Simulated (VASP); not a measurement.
# V2Co (Fd-3m) in VASP: a series of runs, part 2 of 2

VASP 6.6.1. The steps go on from the part before.

### 3 Relaxation of cell and atoms, PBE

This run uses another cell than the first one, of 12.05 Å³/atom.

The input, INCAR:

```
SYSTEM = V2Co
PREC = Accurate
ENCUT = 600
EDIFF = 1E-6
ISMEAR = 0
SIGMA = 0.1
LREAL = .False.
LASPH = .True.
NELM = 80
ALGO = Normal
ISIF = 3
LWAVE = .False.
LCHARG = .False.
GGA = PE
IBRION = 2
NSW = 90
EDIFFG = -0.04
```

The input, KPOINTS:

```
Automatic mesh
0
Gamma
  4 4 4
  0 0 0
```

The input, POSCAR:

```
V2Co
1.0
    0.0000000000      3.3062828056      3.3062828056
    3.3062828056      0.0000000000      3.3062828056
    3.3062828056      3.3062828056      0.0000000000
V Co
4 2
Direct
    0.6250000000      0.6250000000      0.6250000000
    0.1250000000      0.6250000000      0.6250000000
    0.6250000000      0.6250000000      0.1250000000
    0.6250000000      0.1250000000      0.6250000000
    0.0000000000      0.0000000000      0.0000000000
    0.2500000000      0.2500000000      0.2500000000
```

Potentials or basis: VASP PAW PBE potentials, release 64 (V_sv, Co).

On the command line:

```console
$ cat potpaw_PBE.64/V_sv/POTCAR potpaw_PBE.64/Co/POTCAR > POTCAR
$ mpirun -np 1 vasp_std > vasp.out
```

OUTCAR:

```text
SYSTEM = V2Co
   PREC = Accurate
   ENCUT = 600
   EDIFF = 1E-6
   ISMEAR = 0
   LREAL = .False.
   LASPH = .True.
   NELM = 80
   ISIF = 3
   GGA = PE
   IBRION = 2
   NSW = 90
   EDIFFG = -0.04

 ion  position               nearest neighbor table
   1  0.625  0.625  0.625-   2 2.34   3 2.34   4 2.34   3 2.34   4 2.34   2 2.34   6 2.74   5 2.74
                             6 2.74   5 2.74   6 2.74   5 2.74
   2  0.125  0.625  0.625-   1 2.34   3 2.34   4 2.34   1 2.34   3 2.34   4 2.34   5 2.74   6 2.74
                             5 2.74   5 2.74   6 2.74   6 2.74
   3  0.625  0.625  0.125-   1 2.34   1 2.34   2 2.34   4 2.34   4 2.34   2 2.34   6 2.74   5 2.74
                             6 2.74   5 2.74   6 2.74   5 2.74
   4  0.625  0.125  0.625-   1 2.34   3 2.34   1 2.34   2 2.34   3 2.34   2 2.34   5 2.74   6 2.74
                             5 2.74   6 2.74   6 2.74   5 2.74
   5  0.000  0.000  0.000-   1 2.74   3 2.74   4 2.74   1 2.74   2 2.74   3 2.74   1 2.74   2 2.74
                             4 2.74   2 2.74   3 2.74   4 2.74   6 2.86   6 2.86   6 2.86   6 2.86
   6  0.250  0.250  0.250-   2 2.74   3 2.74   4 2.74   1 2.74   2 2.74   4 2.74   1 2.74   2 2.74
                             3 2.74   1 2.74   3 2.74   4 2.74   5 2.86   5 2.86   5 2.86   5 2.86

  LATTYP: Found a face centered cubic cell.
 ALAT       =     6.6125656112

  Lattice vectors:

 A1 = (   0.0000000000,   3.3062828056,   3.3062828056)
 A2 = (   3.3062828056,   0.0000000000,   3.3062828056)
 A3 = (   3.3062828056,   3.3062828056,   0.0000000000)

Analysis of symmetry for initial positions (statically):
=====================================================================
[... 158 lines left out ...]

 number of electron      69.9999990 magnetization

 Free energy of the ion-electron system (eV)
  ---------------------------------------------------
  ext. energy  EPLUGINS =         0.00000000
  ---------------------------------------------------
  free energy    TOTEN  =       -48.56128350 eV

  energy without entropy =      -48.54230280  energy(sigma->0) =      -48.55179315

 E-fermi :  10.3841     XC(G=0): -13.2381

 val. band max:       10.3557740195   @ k =  -0.2500   0.2500   0.0000
 cond. band min:      10.4186023243   @ k =   0.5000   0.0000   0.0000
 fundamental gap:      0.0628283047
 Fermi energy:        10.3840850787

 k-point     1 :       0.0000    0.0000    0.0000
  band No.  band energies     occupation
      1     -53.6427      2.00000
      2     -53.1233      2.00000
      3     -53.1233      2.00000
      4     -53.1233      2.00000
      5     -28.7910      2.00000
      6     -27.7827      2.00000
[... 428 lines left out ...]
--------------------------------------- Ionic step        3  -------------------------------------------

 number of electron      69.9999994 magnetization

 Free energy of the ion-electron system (eV)
  ---------------------------------------------------
  ext. energy  EPLUGINS =         0.00000000
  ---------------------------------------------------
  free energy    TOTEN  =       -48.67101865 eV

  energy without entropy =      -48.64706742  energy(sigma->0) =      -48.65904304

 E-fermi :   9.6954     XC(G=0): -12.9527

 val. band max:        9.6906653375   @ k =  -0.2500   0.2500   0.0000
 cond. band min:       9.7731694449   @ k =  -0.2500   0.2500   0.0000
 fundamental gap:      0.0825041074
 Fermi energy:         9.6953860382

 k-point     1 :       0.0000    0.0000    0.0000
  band No.  band energies     occupation
      1     -54.3105      2.00000
      2     -53.8760      2.00000
      3     -53.8760      2.00000
      4     -53.8760      2.00000
      5     -29.2640      2.00000
      6     -28.4205      2.00000
[... 382 lines left out ...]
  FREE ENERGIE OF THE ION-ELECTRON SYSTEM (eV)
  ---------------------------------------------------
  free  energy   TOTEN  =       -48.6710186540 eV

  energy  without entropy=      -48.6470674226  energy(sigma->0) =      -48.65904304

 reached required accuracy - stopping structural energy minimisation
```

CONTCAR:

```text
V2Co
   1.00000000000000
     0.0000000000000000    3.3628917173198287    3.3628917173198287
     3.3628917173198287   -0.0000000000000000    3.3628917173198287
     3.3628917173198287    3.3628917173198287   -0.0000000000000000
  V               Co
     4     2
Direct
     0.6250000000000000    0.6250000000000000    0.6250000000000000
     0.1250000000000000    0.6250000000000000    0.6250000000000000
     0.6250000000000000    0.6250000000000000    0.1250000000000000
     0.6250000000000000    0.1250000000000000    0.6250000000000000
     0.0000000000000000    0.0000000000000000    0.0000000000000000
     0.2500000000000000    0.2500000000000000    0.2500000000000000

  0.00000000E+00  0.00000000E+00  0.00000000E+00
  0.00000000E+00  0.00000000E+00  0.00000000E+00
  0.00000000E+00  0.00000000E+00  0.00000000E+00
  0.00000000E+00  0.00000000E+00  0.00000000E+00
  0.00000000E+00  0.00000000E+00  0.00000000E+00
  0.00000000E+00  0.00000000E+00  0.00000000E+00
```

Wall time 2.5 min (1 thread of Oxide Virtual Turin-like, shared host); peak memory 0.22 GiB.

What came out:

```yaml
Free_energy: -48.6710 eV
Relaxed_volume: 12.68 Å³/atom
Relaxed_cell: a = 4.756 Å, b = 4.756 Å, c = 4.756 Å, α = 60.00°, β = 60.00°, γ = 60.00°
Space_group_after_relaxing_to_0.1_Å: Fd-3m (No. 227)
Energy_gained_by_relaxing: 18.3 meV/atom
Ionic_steps: 3
Pressure_after_relaxing: -0.1 GPa
Band_gap_on_the_k_mesh: zero (bands 35 and 36 overlap by 0.60 eV)
```

The path:
```tsv
step	energy change (eV)	largest force (eV/Å)	pressure (GPa)	volume (Å³)
1	0.0000	0.0000	9.89	72.29
2	0.0115	0.0000	-8.59	80.35
3	-0.1097	0.0000	-0.10	76.06
```

Final structure:
```yaml
crystal:
  lattice:
    - [0.00000, 3.36289, 3.36289]
    - [3.36289, 0.00000, 3.36289]
    - [3.36289, 3.36289, 0.00000]
  atoms:
    - { symbol: V, position: [0.62500, 0.62500, 0.62500] }
    - { symbol: V, position: [0.12500, 0.62500, 0.62500] }
    - { symbol: V, position: [0.62500, 0.62500, 0.12500] }
    - { symbol: V, position: [0.62500, 0.12500, 0.62500] }
    - { symbol: Co, position: [0.00000, 0.00000, 0.00000] }
    - { symbol: Co, position: [0.25000, 0.25000, 0.25000] }
```

Levels at points of the mesh, in eV from the Fermi level:
| k point | band 31 | band 32 | band 33 | band 34 | band 35 | band 36 | band 37 | band 38 | band 39 | band 40 |
| --- | --- | --- | --- | --- | --- | --- | --- | --- | --- | --- |
| (0.00, 0.00, 0.00) | -1.27 | -0.44 | -0.44 | -0.44 | -0.40 | -0.40 | 2.40 | 2.40 | 2.40 | 2.86 |
| (0.50, 0.00, 0.00) | -0.97 | -0.72 | -0.72 | -0.59 | -0.01 | 0.50 | 0.50 | 0.71 | 0.71 | 0.84 |
| (0.50, 0.50, 0.00) | -0.68 | -0.68 | -0.46 | -0.46 | 0.11 | 0.11 | 0.59 | 0.59 | 1.07 | 1.07 |

Caveat: the k points lie up to 0.40 Å⁻¹ apart in the final cell, too coarse for converged energies and pressures of a metal; the run has no spin polarisation. Spin polarisation is off, so any magnetic state and its effect on volume and gap are missing.

### 4 Single point, PBE

The input, INCAR:

```
PREC = Accurate
ENCUT = 520
EDIFF = 1E-7
ISMEAR = 0
SIGMA = 0.1
LREAL = False
LASPH = True
NELM = 100
ALGO = Fast
ISIF = 2
LWAVE = False
LCHARG = False
GGA = PE
NBANDS = 44
```

The input, KPOINTS:

```
regular mesh
0
Gamma
  10 10 10
```

The input, POSCAR:

```
V2Co
1.0
    0.0000000000      3.3586187090      3.3586187090
    3.3586187090      0.0000000000      3.3586187090
    3.3586187090      3.3586187090      0.0000000000
V Co
4 2
Direct
    0.1250000000      0.1250000000      0.1250000000
    0.6250000000      0.1250000000      0.1250000000
    0.1250000000      0.1250000000      0.6250000000
    0.1250000000      0.6250000000      0.1250000000
    0.5000000000      0.5000000000      0.5000000000
    0.7500000000      0.7500000000      0.7500000000
```

Potentials or basis: VASP PAW PBE potentials, release 64 (V_sv, Co).

On the command line:

```console
$ cat potpaw_PBE.64/V_sv/POTCAR potpaw_PBE.64/Co/POTCAR > POTCAR
$ mpirun -np 1 vasp_std > vasp.out
```

OUTCAR:

```text
PREC = Accurate
   ENCUT = 520
   EDIFF = 1E-7
   ISMEAR = 0
   LREAL = False
   LASPH = True
   NELM = 100
   ISIF = 2
   GGA = PE

 ion  position               nearest neighbor table
   1  0.125  0.125  0.125-   2 2.37   3 2.37   4 2.37   3 2.37   4 2.37   2 2.37   6 2.78   5 2.78
                             6 2.78   5 2.78   6 2.78   5 2.78
   2  0.625  0.125  0.125-   1 2.37   3 2.37   4 2.37   1 2.37   3 2.37   4 2.37   5 2.78   6 2.78
                             5 2.78   6 2.78   6 2.78   5 2.78
   3  0.125  0.125  0.625-   1 2.37   1 2.37   2 2.37   4 2.37   4 2.37   2 2.37   6 2.78   5 2.78
                             6 2.78   5 2.78   6 2.78   5 2.78
   4  0.125  0.625  0.125-   1 2.37   3 2.37   1 2.37   2 2.37   3 2.37   2 2.37   6 2.78   5 2.78
                             6 2.78   5 2.78   6 2.78   5 2.78
   5  0.500  0.500  0.500-   1 2.78   3 2.78   4 2.78   1 2.78   2 2.78   3 2.78   2 2.78   4 2.78
                             1 2.78   2 2.78   3 2.78   4 2.78   6 2.91   6 2.91   6 2.91   6 2.91
   6  0.750  0.750  0.750-   2 2.78   4 2.78   1 2.78   2 2.78   3 2.78   1 2.78   3 2.78   4 2.78
                             2 2.78   3 2.78   4 2.78   1 2.78   5 2.91   5 2.91   5 2.91   5 2.91

  LATTYP: Found a face centered cubic cell.
 ALAT       =     6.7172374180

  Lattice vectors:

 A1 = (   0.0000000000,   3.3586187090,   3.3586187090)
 A2 = (   3.3586187090,   0.0000000000,   3.3586187090)
 A3 = (   3.3586187090,   3.3586187090,   0.0000000000)

Analysis of symmetry for initial positions (statically):
=====================================================================
 Subroutine PRICEL returns:
 Original cell was already a primitive cell.

 Routine SETGRP: Setting up the symmetry group for a
 face centered cubic supercell.

 Subroutine GETGRP returns: Found 48 space group operations
 (whereof 24 operations were pure point group operations)
 out of a pool of 48 trial point group operations.

The static configuration has the point symmetry T_d .
 The point group associated with its full space group is O_h .

Analysis of symmetry for dynamics (positions and initial velocities):
=====================================================================
 Subroutine PRICEL returns:
 Original cell was already a primitive cell.

 Routine SETGRP: Setting up the symmetry group for a
 face centered cubic supercell.

 Subroutine GETGRP returns: Found 48 space group operations
 (whereof 24 operations were pure point group operations)
 out of a pool of 48 trial point group operations.

The dynamic configuration has the point symmetry T_d .
 The point group associated with its full space group is O_h .

 Subroutine INISYM returns: Found 48 space group operations
 (whereof 24 operations are pure point group operations),
 and found     1 'primitive' translations

----------------------------------------------------------------------------------------

                                     Primitive cell

  volume of cell :      75.7726

  direct lattice vectors                    reciprocal lattice vectors
     0.000000000  3.358618709  3.358618709    -0.148870724  0.148870724  0.148870724
     3.358618709  0.000000000  3.358618709     0.148870724 -0.148870724  0.148870724
     3.358618709  3.358618709  0.000000000     0.148870724  0.148870724 -0.148870724

  length of vectors
     4.749804129  4.749804129  4.749804129     0.257851658  0.257851658  0.257851658

  position of ions in fractional coordinates (direct lattice)
     0.125000000  0.125000000  0.125000000
     0.625000000  0.125000000  0.125000000
[... 44 lines left out ...]
  0.200000  0.000000  0.000000      8.000000
  0.300000  0.000000  0.000000      8.000000
  0.400000  0.000000  0.000000      8.000000
  0.500000  0.000000  0.000000      4.000000
[... 16 lines left out ...]
  0.300000  0.300000  0.000000      6.000000
  0.400000  0.300000  0.000000     24.000000
 [... further k-points ...]
   k-points           NKPTS =     47   k-points in BZ     NKDIM =     47   number of bands    NBANDS=     44
   number of dos      NEDOS =    301   number of ions     NIONS =      6
   total plane-waves  NPLWV =  46656
   dimension x,y,z NGX =    36 NGY =   36 NGZ =   36
   dimension x,y,z NGXF=    72 NGYF=   72 NGZF=   72
   ions per type =               4   2
   NGX,Y,Z   is equivalent  to a cutoff of  12.60, 12.60, 12.60 a.u.
   NGXF,Y,Z  is equivalent  to a cutoff of  25.20, 25.20, 25.20 a.u.
 SYSTEM =  unknown system
   PREC   = accura    normal or accurate (medium, high low for compatibility)
   ISTART =      0    job   : 0-new  1-cont  2-samecut
   ICHARG =      2    charge: 1-file 2-atom 10-const
   ISPIN  =      1    spin polarized calculation?
   LNONCOLLINEAR =      F non collinear calculations
   LSORBIT =      F    spin-orbit coupling
   LASPH  =      T    aspherical Exc in radial PAW
   ENCUT  =  520.0 eV  38.22 Ry    6.18 a.u.   8.83  8.83  8.83*2*pi/ulx,y,z
   NELM   =    100;   NELMIN=  2; NELMDL= -5     # of ELM steps
   EDIFF  = 0.1E-06   stopping-criterion for ELM
   LREAL  =      F    real-space projection
   EDIFFG = 0.1E-05   stopping-criterion for IOM
   NSW    =      0    number of steps for IOM
   IBRION =     -1    ionic relax: 0-MD 1-quasi-New 2-CG
   NFREE  =      0    steps in history (QN), initial steepest desc. (CG)
   ISIF   =      2    stress and relaxation
   ISYM   =      2    0-nonsym 1-usesym 2-fastsym
   POTIM  = 0.5000    time-step for ionic-motion
   TEBEG  =    0.0;   TEEND  =   0.0 temperature during run
   PSTRESS=    0.0 pullay stress
   NELECT =      70.0000    total number of electrons
   NUPDOWN=      -1.0000    fix difference up-down
   EMIN   =  10.00;   EMAX   =-10.00  energy-range for DOS
   EFERMI =   0.00;   METHOD = LEGACY
   ISMEAR =     0;   SIGMA  =   0.10  broadening in eV -4-tet -1-fermi 0-gaus
   EFERMI_NEDOS =   21; number of points for ismear=-14 and -15
   IALGO  =     68    algorithm
   IMIX   =      4    mixing-type and parameters
     AMIX     =   0.40;   BMIX     =  1.00
     AMIX_MAG =   1.60;   BMIX_MAG =  1.00
  volume/ion in A,a.u.               =      12.63        85.22
  Fermi-wavevector in a.u.,A,eV,Ry     =   1.594423  3.013022 34.588511  2.542184
  Thomas-Fermi vector in A             =   2.692500
   LORBIT       =      0    0 simple, 1 ext, 2 COOP (PROOUT), +10 PAW based schemes
   GGA     = PE    functional components
   LHFCALC =     F    Hartree Fock is set to
   AEXX    =    0.0000 exact exchange contribution
   IVDW    =     0    specifies the selected vdW correction
   LEPSILON=     F    determine dielectric tensor
   LRPA    =     F    only Hartree local field effects (RPA)
 non-spin polarized calculation
 RMM-DIIS sequential band-by-band and
 Gauss-broadening in eV      SIGMA  =   0.10
  energy-cutoff  :      520.00
  volume of cell :       75.77
 maximum number of plane-waves:      2085
   NGX = 17   NGY = 17   NGZ = 17

 number of electron      70.0000026 magnetization

 Free energy of the ion-electron system (eV)
  ---------------------------------------------------
  ext. energy  EPLUGINS =         0.00000000
  ---------------------------------------------------
  free energy    TOTEN  =       -48.69183015 eV

  energy without entropy =      -48.67190733  energy(sigma->0) =      -48.68186874

 E-fermi :   9.7267     XC(G=0): -12.9736

 val. band max:        9.7083503523   @ k =   0.3000   0.2000   0.0000
 cond. band min:       9.7333453951   @ k =   0.4000   0.4000   0.0000
 fundamental gap:      0.0249950428
 Fermi energy:         9.7267325013

 k-point     1 :       0.0000    0.0000    0.0000
  band No.  band energies     occupation
      1     -54.2531      2.00000
      2     -53.8127      2.00000
      3     -53.8127      2.00000
      4     -53.8127      2.00000
      5     -29.2173      2.00000
      6     -28.3661      2.00000
[... 1117 lines left out ...]
     43      11.9331      0.00000
     44      12.0522      0.00000

 [... further k-points ...]
[... 5 lines left out ...]
  --------------------------------------------------------------------------------------
  -------------------------------------------------------------------------------------
  Total        0.2559796      0.2559796      0.2559796      0.0000000      0.0000000     -0.0000000
  in kB        5.4125729      5.4125729      5.4125729      0.0000000      0.0000000     -0.0000000
  external PRESSURE =       5.4125729 kB  Pullay stress =       0.0000000 kB

 VOLUME and BASIS-vectors are now :
 -----------------------------------------------------------------------------
  energy-cutoff  :      520.00
  volume of cell :       75.77
      direct lattice vectors                 reciprocal lattice vectors
     0.000000000  3.358618709  3.358618709    -0.148870724  0.148870724  0.148870724
     3.358618709  0.000000000  3.358618709     0.148870724 -0.148870724  0.148870724
     3.358618709  3.358618709  0.000000000     0.148870724  0.148870724 -0.148870724

 POSITION                                       TOTAL-FORCE (eV/Angst)
 -----------------------------------------------------------------------------------
      0.83965      0.83965      0.83965         0.000000     -0.000000     -0.000000
      0.83965      2.51896      2.51896         0.000000     -0.000000      0.000000
      2.51896      2.51896      0.83965         0.000000     -0.000000     -0.000000
      2.51896      0.83965      2.51896         0.000000     -0.000000      0.000000
      3.35862      3.35862      3.35862         0.000000      0.000000     -0.000000
      5.03793      5.03793      5.03793        -0.000000     -0.000000      0.000000
 -----------------------------------------------------------------------------------
    total drift:                                0.000000      0.000000      0.000000

  FREE ENERGIE OF THE ION-ELECTRON SYSTEM (eV)
  ---------------------------------------------------
  free  energy   TOTEN  =       -48.6918301518 eV

  energy  without entropy=      -48.6719073260  energy(sigma->0) =      -48.68186874
```

OSZICAR:

```text
N       E                     dE             d eps       ncg     rms          rms(c)
DAV:   1     0.103138215505E+04    0.10314E+04   -0.38278E+04  4192   0.198E+03
DAV:   2     0.185766250005E+02   -0.10128E+04   -0.99506E+03  4140   0.618E+02
[... 14 lines left out ...]
RMM:  17    -0.486918274924E+02   -0.18764E-04   -0.19080E-04  6568   0.341E-02    0.166E-02
RMM:  18    -0.486918295143E+02   -0.20219E-05   -0.23920E-05  5376   0.199E-02    0.124E-02
RMM:  19    -0.486918307251E+02   -0.12108E-05   -0.84119E-06  5266   0.105E-02    0.112E-02
RMM:  20    -0.486918302862E+02    0.43881E-06   -0.28884E-06  5113   0.530E-03    0.482E-03
RMM:  21    -0.486918301513E+02    0.13489E-06   -0.88858E-07  4224   0.363E-03    0.557E-04
RMM:  22    -0.486918301518E+02   -0.44383E-09   -0.22304E-07  3464   0.212E-03
   1 F= -.48691830E+02 E0= -.48681869E+02  d E =-.199228E-01
```

It took 4.3 min on 1 thread of Oxide Virtual Turin-like, shared host; peak memory 0.25 GiB.

Results:

```yaml
Free_energy: -48.6918 eV
Pressure: 0.5 GPa
Band_gap_on_the_k_mesh: zero (bands 35 and 36 overlap by 0.66 eV)
```

Levels at points of the mesh, in eV from the Fermi level:
```
           k point  band 33  band 34  band 35  band 36  band 37  band 38
(0.00, 0.00, 0.00)    -0.42    -0.42    -0.39    -0.39     2.43     2.43
(0.50, 0.00, 0.00)    -0.71    -0.58     0.02     0.52     0.52     0.73
(0.50, 0.50, 0.00)    -0.45    -0.45     0.13     0.13     0.61     0.61
```

Caveat: the run has no spin polarisation. Spin polarisation is off, so any magnetic state and its effect on volume and gap are missing.

### 5 The runs side by side

| task | cell | k mesh | cutoff (eV) | gap on the mesh (eV) | pressure (GPa) |
| --- | --- | --- | --- | --- | --- |
| single point | a = 4.749 Å, angles 60.0°, 6 atoms | 4 × 4 × 4 | 520 | none | 0.9 |
| relaxation of cell and atoms | relaxed from a = 4.676 Å, angles 60.0°, 6 atoms | 4 × 4 × 4 | 600 | none | -0.1 |
| single point | a = 4.750 Å, angles 60.0°, 6 atoms | 10 × 10 × 10 | 520 | none | 0.5 |

Alike in all rows: level PBE; potentials or basis VASP PAW PBE potentials, release 64 (V_sv, Co); no spin polarisation; smearing gaussian 0.1 eV.

Caveats: some runs use coarse meshes; the run has no spin polarisation.

Total energies depend on the potentials used, so only differences within one code and one set of settings carry meaning.

The gap in the log of VASP goes by the Fermi energy; the results here count the filled bands.